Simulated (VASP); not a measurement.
**WSe2: relaxation of the atoms with PBE+D3(BJ)**

WSe2, a slab with vacuum:

```
W Se
1.0
     3.31785    0.00000    0.00000
    -1.65893    2.87335    0.00000
     0.00000    0.00000   24.06852
W Se
2 4
Direct
  0.66667 0.33333 0.14154
  0.33333 0.66667 0.85846
  0.33333 0.66667 0.21059
  0.66667 0.33333 0.92756
  0.33333 0.66667 0.07244
  0.66667 0.33333 0.78941
```

```
Program                : VASP 6.6.1
Task                   : relaxation of the atoms
Functional             : PBE
Dispersion             : D3(BJ)
Potentials or basis    : VASP PAW PBE potentials, release 64 (W_sv, Se)
Cutoff                 : 520 eV
k mesh                 : 9 × 9 × 2
Occupations            : gaussian, width 0.02 eV
Spin                   : no spin polarisation
Dipole correction      : no
Further INCAR settings : ALGO = Normal; EDIFF = 1e-07; IBRION = 2; EDIFFG = -0.01; NSW = 60
```

```yaml
Energy_gained_by_relaxing: 7.2 meV/atom
Ionic_steps: 23
Largest_force_after_relaxing: 0.006 eV/Å
Band_gap_on_the_k_mesh: 1.33 eV (least direct gap 1.49 eV)
Dispersion_energy_per_atom: -0.396 eV
```

Forces on the atoms (eV/Å):
```
W    0.000  0.000 -0.004
W    0.000  0.000  0.004
Se   0.000  0.000 -0.006
Se   0.000  0.000 -0.005
Se   0.000  0.000  0.005
Se   0.000  0.000  0.006
```

Step by step:
```
step  energy change (eV)  largest force (eV/Å)  pressure (GPa)
   1              0.0000                0.3029           -0.41
   2             -0.0081                0.0871           -1.00
   3             -0.0084                0.0619           -1.13
   4             -0.0090                0.0558           -1.14
   5             -0.0105                0.1264           -1.14
   6             -0.0125                0.2669           -1.14
   7             -0.0118                0.5469           -1.12
   8             -0.0130                0.3744           -1.13
   9             -0.0131                0.3743           -1.13
  10             -0.0133                0.3738           -1.13
  11             -0.0138                0.3715           -1.13
  12             -0.0148                0.3680           -1.13
  13             -0.0167                0.3608           -1.12
  14             -0.0203                0.3471           -1.11
  15             -0.0271                0.3188           -1.09
  16             -0.0374                0.2583           -1.03
  17             -0.0367                0.1893           -0.85
  18             -0.0414                0.2037           -0.97
  19             -0.0415                0.1911           -0.95
  20             -0.0431                0.0396           -0.90
  21             -0.0431                0.0319           -0.91
  22             -0.0432                0.0160           -0.87
  23             -0.0432                0.0063           -0.85
```

Final structure:
```
W Se
1.0
     3.31785    0.00000    0.00000
    -1.65893    2.87335    0.00000
     0.00000    0.00000   24.06852
W Se
2 4
Direct
  0.66667 0.33333 0.13281
  0.33333 0.66667 0.86719
  0.33333 0.66667 0.20239
  0.66667 0.33333 0.93676
  0.33333 0.66667 0.06324
  0.66667 0.33333 0.79761
```

Levels at points of the mesh, in eV from the valence-band top:
| k point | band 22 | band 23 | band 24 | band 25 | band 26 | band 27 | band 28 | band 29 | band 30 | band 31 |
| --- | --- | --- | --- | --- | --- | --- | --- | --- | --- | --- |
| (0.00, 0.00, 0.00) | -1.49 | -1.45 | -1.45 | -0.69 | 0.00 | 2.64 | 2.64 | 2.69 | 2.69 | 2.80 |
| (0.00, 0.00, 0.50) | -1.49 | -1.45 | -1.45 | -0.69 | 0.00 | 2.64 | 2.64 | 2.69 | 2.69 | 2.80 |

It took 33 min on 2 MPI ranks on Intel(R) Xeon(R) Platinum 8488C (Sapphire Rapids), with other jobs on the host, peak memory 0.48 GiB a rank.

Caveat: there is no dipole correction, which matters where the two faces differ; spin-orbit coupling is left out, which moves the levels of the heavy elements.
